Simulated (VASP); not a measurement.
# TiO2 (I4_1/amd) in VASP: further runs

TiO2 is run at these levels: LDA; tasks: single point.

Program: VASP 6.6.1. These are calculated values, not measurements. Logs are shortened: lines on timing, memory, paths and dates and some standing lists are left out, and cuts for length are marked.

**1. The cell of the first run**

It takes space group I4_1/amd (No. 141, tetragonal). Conventional cell: a = 3.707 Å, b = 3.707 Å, c = 8.756 Å, α = 90.00°, β = 90.00°, γ = 90.00°. Within 2.5 Å of Ti (site symmetry -4m2) lie 6 O at 1.87 to 1.92 Å. Within 2.5 Å of O (site symmetry 2mm) lie 3 Ti at 1.87 to 1.92 Å and 2 O at 2.48 Å.

**2. Single point, LDA (10.03 Å³/atom)**

INCAR reads:

```
SYSTEM = TiO2
ALGO = Normal
EDIFF = 1E-6
ENCUT = 600
GGA_COMPAT = .False.
ISIF = 2
ISMEAR = 0
LASPH = .True.
LCHARG = .True.
LELF = .True.
LREAL = .False.
LVHAR = .True.
LWAVE = .False.
NBANDS = 33
NELM = 120
PREC = Accurate
SIGMA = 0.02
```

KPOINTS reads:

```
k-points
0
Gamma
  10 10 10
  0 0 0
```

POSCAR reads:

```
TiO2
1.0
   -1.8533829088      1.8533829088      4.3782407709
    1.8533829088     -1.8533829088      4.3782407709
    1.8533829088      1.8533829088     -4.3782407709
Ti O
2 4
Direct
    0.0000000000      0.0000000000      0.0000000000
    0.7500000000      0.2500000000      0.5000000000
    0.2188529076      0.2188529076      0.0000000000
    0.9688529076      0.4688529076      0.5000000000
    0.5311470924      0.0311470924      0.5000000000
    0.7811470924      0.7811470924      0.0000000000
```

Potentials or basis: VASP PAW LDA potentials, release 64 (Ti_sv, O).

Launch:

```sh
$ cat potpaw_LDA.64/Ti_sv/POTCAR potpaw_LDA.64/O/POTCAR > POTCAR
$ mpirun -np 1 vasp_std > vasp.out
```

OUTCAR:

```text
SYSTEM = TiO2
   EDIFF = 1E-6
   ENCUT = 600
   ISIF = 2
   ISMEAR = 0
   LASPH = .True.
   LREAL = .False.
   NELM = 120
   PREC = Accurate

 ion  position               nearest neighbor table
   1  0.000  0.000  0.000-   5 1.87   4 1.87   5 1.87   4 1.87   3 1.92   6 1.92   2 2.87   2 2.87
                             2 2.87   2 2.87
   2  0.750  0.250  0.500-   6 1.87   3 1.87   6 1.87   3 1.87   4 1.92   5 1.92   1 2.87   1 2.87
                             1 2.87   1 2.87
   3  0.219  0.219  0.000-   2 1.87   2 1.87   1 1.92
   4  0.969  0.469  0.500-   1 1.87   1 1.87   2 1.92
   5  0.531  0.031  0.500-   1 1.87   1 1.87   2 1.92
   6  0.781  0.781  0.000-   2 1.87   2 1.87   1 1.92

  LATTYP: Found a body centered tetragonal cell.
 ALAT       =     3.7067658176
 C/A-ratio  =     2.3622969383

  Lattice vectors:

 A1 = (  -1.8533829088,   1.8533829088,   4.3782407709)
 A2 = (   1.8533829088,  -1.8533829088,   4.3782407709)
 A3 = (   1.8533829088,   1.8533829088,  -4.3782407709)

Analysis of symmetry for initial positions (statically):
=====================================================================
 Subroutine PRICEL returns:
 Original cell was already a primitive cell.

 Routine SETGRP: Setting up the symmetry group for a
 body centered tetragonal supercell.

 Subroutine GETGRP returns: Found 16 space group operations
 (whereof  8 operations were pure point group operations)
 out of a pool of 16 trial point group operations.

The static configuration has the point symmetry D_2d.
 The point group associated with its full space group is D_4h.

Analysis of symmetry for dynamics (positions and initial velocities):
=====================================================================
 Subroutine PRICEL returns:
 Original cell was already a primitive cell.

 Routine SETGRP: Setting up the symmetry group for a
 body centered tetragonal supercell.

 Subroutine GETGRP returns: Found 16 space group operations
 (whereof  8 operations were pure point group operations)
 out of a pool of 16 trial point group operations.

The dynamic configuration has the point symmetry D_2d.
 The point group associated with its full space group is D_4h.

 Subroutine INISYM returns: Found 16 space group operations
 (whereof  8 operations are pure point group operations),
 and found     1 'primitive' translations

----------------------------------------------------------------------------------------

                                     Primitive cell

  volume of cell :      60.1575

  direct lattice vectors                    reciprocal lattice vectors
    -1.853382909  1.853382909  4.378240771     0.000000000  0.269776956  0.114201120
     1.853382909 -1.853382909  4.378240771     0.269776956  0.000000000  0.114201120
     1.853382909  1.853382909 -4.378240771     0.269776956  0.269776956  0.000000000

  length of vectors
     5.102847113  5.102847113  5.102847113     0.292953071  0.292953071  0.381522230

  position of ions in fractional coordinates (direct lattice)
     0.000000000  0.000000000  0.000000000
     0.750000000  0.250000000  0.500000000
     0.218852908  0.218852908  0.000000000
     0.968852908  0.468852908  0.500000000
     0.531147092  0.031147092  0.500000000
     0.781147092  0.781147092  0.000000000

  ion indices of the primitive-cell ions
   primitive index   ion index
                 1           1
                 2           2
                 3           3
                 4           4
                 5           5
                 6           6

----------------------------------------------------------------------------------------

 KPOINTS: k-points

Automatic generation of k-mesh.
 Grid dimensions read from file:
 generate k-points for:   10   10   10

 Generating k-lattice:

  Cartesian coordinates                     Fractional coordinates (reciprocal lattice)
     0.000000000  0.026977696  0.011420112     0.100000000  0.000000000  0.000000000
     0.026977696  0.000000000  0.011420112     0.000000000  0.100000000  0.000000000
     0.026977696  0.026977696  0.000000000     0.000000000  0.000000000  0.100000000

  Length of vectors
     0.029295307  0.029295307  0.038152223

  Shift w.r.t. Gamma in fractional coordinates (k-lattice)
     0.000000000  0.000000000  0.000000000

 Subroutine IBZKPT returns following result:
 ===========================================

 Found    102 irreducible k-points:

 Following reciprocal coordinates:
            Coordinates               Weight
  0.000000  0.000000  0.000000      1.000000
  0.100000  0.000000 -0.000000      8.000000
  0.200000  0.000000 -0.000000      8.000000
  0.300000  0.000000 -0.000000      8.000000
  0.400000  0.000000  0.000000      8.000000
  0.500000  0.000000 -0.000000      4.000000
[... 16 lines left out ...]
  0.300000  0.300000 -0.000000      8.000000
  0.400000  0.300000 -0.000000     16.000000
 [... further k-points ...]
   k-points           NKPTS =    102   k-points in BZ     NKDIM =    102   number of bands    NBANDS=     33
   number of dos      NEDOS =    301   number of ions     NIONS =      6
   total plane-waves  NPLWV =  74088
   dimension x,y,z NGX =    42 NGY =   42 NGZ =   42
   dimension x,y,z NGXF=    84 NGYF=   84 NGZF=   84
   ions per type =               2   4
   NGX,Y,Z   is equivalent  to a cutoff of  13.68, 13.68, 13.68 a.u.
   NGXF,Y,Z  is equivalent  to a cutoff of  27.37, 27.37, 27.37 a.u.
 SYSTEM =  TiO2
   PREC   = accura    normal or accurate (medium, high low for compatibility)
   ISTART =      0    job   : 0-new  1-cont  2-samecut
   ICHARG =      2    charge: 1-file 2-atom 10-const
   ISPIN  =      1    spin polarized calculation?
   LNONCOLLINEAR =      F non collinear calculations
   LSORBIT =      F    spin-orbit coupling
   LASPH  =      T    aspherical Exc in radial PAW
   ENCUT  =  600.0 eV  44.10 Ry    6.64 a.u.  10.19 10.19 10.19*2*pi/ulx,y,z
   NELM   =    120;   NELMIN=  2; NELMDL= -5     # of ELM steps
   EDIFF  = 0.1E-05   stopping-criterion for ELM
   LREAL  =      F    real-space projection
[... 7 lines left out ...]
   TEBEG  =    0.0;   TEEND  =   0.0 temperature during run
   PSTRESS=    0.0 pullay stress
   NELECT =      48.0000    total number of electrons
   NUPDOWN=      -1.0000    fix difference up-down
   EMIN   =  10.00;   EMAX   =-10.00  energy-range for DOS
   EFERMI =   0.00;   METHOD = LEGACY
   ISMEAR =     0;   SIGMA  =   0.02  broadening in eV -4-tet -1-fermi 0-gaus
   EFERMI_NEDOS =   21; number of points for ismear=-14 and -15
   IALGO  =     38    algorithm
   IMIX   =      4    mixing-type and parameters
     AMIX     =   0.40;   BMIX     =  1.00
     AMIX_MAG =   1.60;   BMIX_MAG =  1.00
  volume/ion in A,a.u.               =      10.03        67.66
  Fermi-wavevector in a.u.,A,eV,Ry     =   1.518420  2.869398 31.369585  2.305599
  Thomas-Fermi vector in A             =   2.627543
   LORBIT       =      0    0 simple, 1 ext, 2 COOP (PROOUT), +10 PAW based schemes
   GGA     = CA    functional components
   LHFCALC =     F    Hartree Fock is set to
   AEXX    =    0.0000 exact exchange contribution
   IVDW    =     0    specifies the selected vdW correction
   LEPSILON=     F    determine dielectric tensor
   LRPA    =     F    only Hartree local field effects (RPA)
 non-spin polarized calculation
 Gauss-broadening in eV      SIGMA  =   0.02
  energy-cutoff  :      600.00
  volume of cell :       60.16
 maximum number of plane-waves:      2033
 NGX is ok and might be reduce to    42

 number of electron      48.0000003 magnetization

 Free energy of the ion-electron system (eV)
  ---------------------------------------------------
  ext. energy  EPLUGINS =         0.00000000
  ---------------------------------------------------
  free energy    TOTEN  =       -58.45496046 eV

  energy without entropy =      -58.45496046  energy(sigma->0) =      -58.45496046

 E-fermi :   4.7106     XC(G=0): -12.0386

 val. band max:        4.4590725603   @ k =   0.5000   0.5000  -0.0000
 cond. band min:       6.2692690638   @ k =   0.0000   0.0000   0.0000
 fundamental gap:      1.8101965036
 Fermi energy:         4.7105921177

 k-point     1 :       0.0000    0.0000    0.0000
  band No.  band energies     occupation
      1     -51.0321      2.00000
      2     -50.9016      2.00000
      3     -28.0948      2.00000
      4     -27.7462      2.00000
      5     -27.7462      2.00000
      6     -27.6058      2.00000
[... 25 lines left out ...]
     32      10.2117      0.00000
     33      10.7767      0.00000

 k-point     2 :       0.1000    0.0000   -0.0000
  band No.  band energies     occupation
      1     -51.0294      2.00000
      2     -50.9037      2.00000
      3     -28.0919      2.00000
      4     -27.7675      2.00000
      5     -27.7482      2.00000
      6     -27.6125      2.00000
[... 25 lines left out ...]
     32      10.4551      0.00000
     33      10.9286      0.00000

 k-point     3 :       0.2000    0.0000   -0.0000
  band No.  band energies     occupation
      1     -51.0219      2.00000
      2     -50.9095      2.00000
      3     -28.0850      2.00000
      4     -27.8206      2.00000
      5     -27.7532      2.00000
      6     -27.6273      2.00000
[... 25 lines left out ...]
     32      10.6397      0.00000
     33      11.3269      0.00000

 k-point     4 :       0.3000    0.0000   -0.0000
  band No.  band energies     occupation
      1     -51.0112      2.00000
      2     -50.9181      2.00000
      3     -28.0781      2.00000
      4     -27.8834      2.00000
      5     -27.7588      2.00000
      6     -27.6384      2.00000
[... 673 lines left out ...]
     32      11.4450      0.00000
     33      11.5360      0.00000

 k-point    23 :       0.3000    0.3000   -0.0000
  band No.  band energies     occupation
      1     -50.9850      2.00000
      2     -50.9399      2.00000
      3     -28.0474      2.00000
      4     -27.9751      2.00000
      5     -27.8079      2.00000
      6     -27.7143      2.00000
[... 25 lines left out ...]
     32      11.8762      0.00000
     33      12.6180      0.00000

 k-point    24 :       0.4000    0.3000   -0.0000
  band No.  band energies     occupation
      1     -50.9771      2.00000
      2     -50.9460      2.00000
      3     -28.0585      2.00000
      4     -28.0063      2.00000
      5     -27.8079      2.00000
      6     -27.7411      2.00000
[... 25 lines left out ...]
     32      11.8930      0.00000
     33      12.9001      0.00000

 [... further k-points ...]

------------------------ aborting loop because EDIFF is reached ----------------------------------------

  FORCE on cell =-STRESS in cart. coord.  units (eV):
  Direction    XX          YY          ZZ          XY          YZ          ZX
  --------------------------------------------------------------------------------------
  -------------------------------------------------------------------------------------
  Total        7.7989847      7.7989847      7.7919282      0.0000000      0.0000000      0.0000000
  in kB      207.7106245    207.7106245    207.5226877      0.0000000      0.0000000      0.0000000
  external PRESSURE =     207.6479789 kB  Pullay stress =       0.0000000 kB

 VOLUME and BASIS-vectors are now :
 -----------------------------------------------------------------------------
  energy-cutoff  :      600.00
  volume of cell :       60.16
      direct lattice vectors                 reciprocal lattice vectors
    -1.853382909  1.853382909  4.378240771     0.000000000  0.269776956  0.114201120
     1.853382909 -1.853382909  4.378240771     0.269776956  0.000000000  0.114201120
     1.853382909  1.853382909 -4.378240771     0.269776956  0.269776956  0.000000000

 POSITION                                       TOTAL-FORCE (eV/Angst)
 -----------------------------------------------------------------------------------
      0.00000      0.00000      0.00000         0.000000      0.000000      0.000000
      0.00000      1.85338      2.18912         0.000000      0.000000      0.000000
      0.00000      0.00000      1.91638        -0.000000      0.000000      0.054286
      0.00000      1.85338      4.10550         0.000000     -0.000000      0.054286
      0.00000      1.85338      0.27274         0.000000     -0.000000     -0.054286
      0.00000      0.00000      6.84010        -0.000000      0.000000     -0.054286
 -----------------------------------------------------------------------------------
    total drift:                                0.000000      0.000000     -0.000000

  FREE ENERGIE OF THE ION-ELECTRON SYSTEM (eV)
  ---------------------------------------------------
  free  energy   TOTEN  =       -58.4549604595 eV

  energy  without entropy=      -58.4549604595  energy(sigma->0) =      -58.45496046
```

It took 6.8 min on 1 thread of Oxide Virtual Turin-like, shared host; peak memory 0.3 GiB.

What came out:

| Quantity | Value |
| --- | --- |
| Free energy | -58.4550 eV |
| Pressure | 20.8 GPa |
| Largest force | 0.054 eV/Å |
| Band gap on the k mesh | 1.81 eV (least direct gap 2.40 eV) |

Forces in eV/Å, atoms in the order of the input:
```
Ti   0.000  0.000  0.000
Ti   0.000  0.000  0.000
O    0.000  0.000  0.054
O    0.000  0.000  0.054
O    0.000  0.000 -0.054
O    0.000  0.000 -0.054
```

Levels at points of the mesh, in eV from the valence-band top:
```tsv
k point	band 20	band 21	band 22	band 23	band 24	band 25	band 26	band 27	band 28	band 29
(0.00, 0.00, 0.00)	-0.83	-0.83	-0.78	-0.70	-0.70	1.81	2.98	3.68	3.68	3.98
(0.50, 0.00, 0.00)	-2.48	-2.39	-1.33	-0.98	-0.73	3.32	3.35	3.89	4.17	4.56
(0.50, 0.50, 0.00)	-3.12	-2.66	-2.66	0.00	0.00	3.84	3.84	4.30	4.30	5.30
(0.50, 0.50, 0.50)	-1.53	-1.53	-1.53	-0.38	-0.38	2.36	2.36	3.69	3.69	4.03
```

Caveat: the cell stands under pressure.

**3. Single point, LDA (10.36 Å³/atom)**

This run uses another cell than the first one, of 10.36 Å³/atom.

INCAR reads:

```
SYSTEM = TiO2
PREC = Accurate ; ENCUT = 600
EDIFF = 1E-6 ; ISMEAR = 0
SIGMA = 0.02 ; LREAL = .FALSE.
LASPH = .TRUE. ; NELM = 120
ALGO = Normal ; ISIF = 2
LWAVE = .FALSE. ; LCHARG = .FALSE.
NBANDS = 33 ; GGA_COMPAT = .FALSE.
```

KPOINTS reads:

```
regular mesh
0
G
  10 10 10
  0 0 0
```

POSCAR reads:

```
TiO2
1.0
   -1.8579882806      1.8579882806      4.5001860505
    1.8579882806     -1.8579882806      4.5001860505
    1.8579882806      1.8579882806     -4.5001860505
Ti O
2 4
Direct
    0.0000000000      0.0000000000      0.0000000000
    0.7500000000      0.2500000000      0.5000000000
    0.2146790617      0.2146790617      0.0000000000
    0.9646790617      0.4646790617      0.5000000000
    0.5353209383      0.0353209383      0.5000000000
    0.7853209383      0.7853209383      0.0000000000
```

Potentials or basis: VASP PAW LDA potentials, release 64 (Ti_sv, O).

Launch:

```sh
$ cat potpaw_LDA.64/Ti_sv/POTCAR potpaw_LDA.64/O/POTCAR > POTCAR
$ mpirun -np 1 vasp_std > vasp.out
```

Run time: 7 min. Hardware: 1 thread of Oxide Virtual Turin-like, shared host; peak memory 0.3 GiB.

Results (log left out):

* Free energy: -58.6660 eV
* Pressure: 13.6 GPa
* Largest force: 0.046 eV/Å
* Band gap on the k mesh: 1.93 eV (least direct gap 2.42 eV)

Forces on the atoms (eV/Å):
```
Ti   0.000  0.000  0.000
Ti   0.000  0.000  0.000
O    0.000  0.000  0.046
O    0.000  0.000  0.046
O    0.000  0.000 -0.046
O    0.000  0.000 -0.046
```

Levels at points of the mesh, in eV from the valence-band top:
```csv
k point,band 22,band 23,band 24,band 25,band 26,band 27
"(0.00, 0.00, 0.00)",-0.72,-0.70,-0.70,1.93,2.95,3.87
"(0.50, 0.00, 0.00)",-1.24,-0.90,-0.69,3.33,3.48,3.82
"(0.50, 0.50, 0.00)",-2.49,0.00,0.00,3.70,3.70,4.19
"(0.50, 0.50, 0.50)",-1.44,-0.26,-0.26,2.41,2.41,3.96
```

Caveat: the cell stands under pressure. A k mesh can miss the band edges.

[end of part 1 of 2]
